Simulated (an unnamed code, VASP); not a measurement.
# HgOs: VASP beside the unnamed code

```xyz
2
Lattice="0.0000 2.6912 2.6912 2.6912 0.0000 2.6912 2.6912 2.6912 0.0000" Properties=species:S:1:pos:R:3 pbc="T T T"
Hg    0.0000    0.0000    0.0000
Os    2.6912    2.6912    2.6912
```

Alike in both runs: task relaxation of cell and atoms; functional PBE; k mesh 18 × 18 × 18; occupations gaussian, width 0.1 eV; no spin polarisation.

|  | VASP | unnamed code |
| --- | --- | --- |
| version | VASP 6.6.1 | unnamed code |
| potentials or method | VASP PAW PBE potentials, release 64 (Hg, Os) | scalar-relativistic, plane waves, PAW |
| plane-wave cutoff (eV) | 600 | 420 |
| valence electrons in the cell | 20 | 36 |

```tsv
	VASP	unnamed code	unnamed code less VASP
gap on the k mesh at the Fermi level, each at its own relaxed structure (eV)	none	none	-
relaxed volume (Å³/atom)	20.04	19.89	-0.154
relaxed length of the cell vector where the two differ most in proportion (Å)	3.841	3.832	-0.0099
```

A gap of «none» marks a metal or a gap that the smearing closes. VASP's potentials hold 20 valence electrons a cell and the unnamed code's 36, so a difference there can come from the potentials and not from the codes.

Neither program's run includes spin-orbit coupling.

Time and hardware:

- unnamed code: 35 s of wall time on 1 thread of an Arm Neoverse V2, started by `dft run input.yaml --threads 1 --pin off --max-ram 2560MiB --backend cpu --events-out ev --progress --plain --runs-dir out`.

Each run was timed once on a shared host, so it is rough. The unnamed code's time covers its whole relaxation, of 5 steps. The unnamed code was a development build.
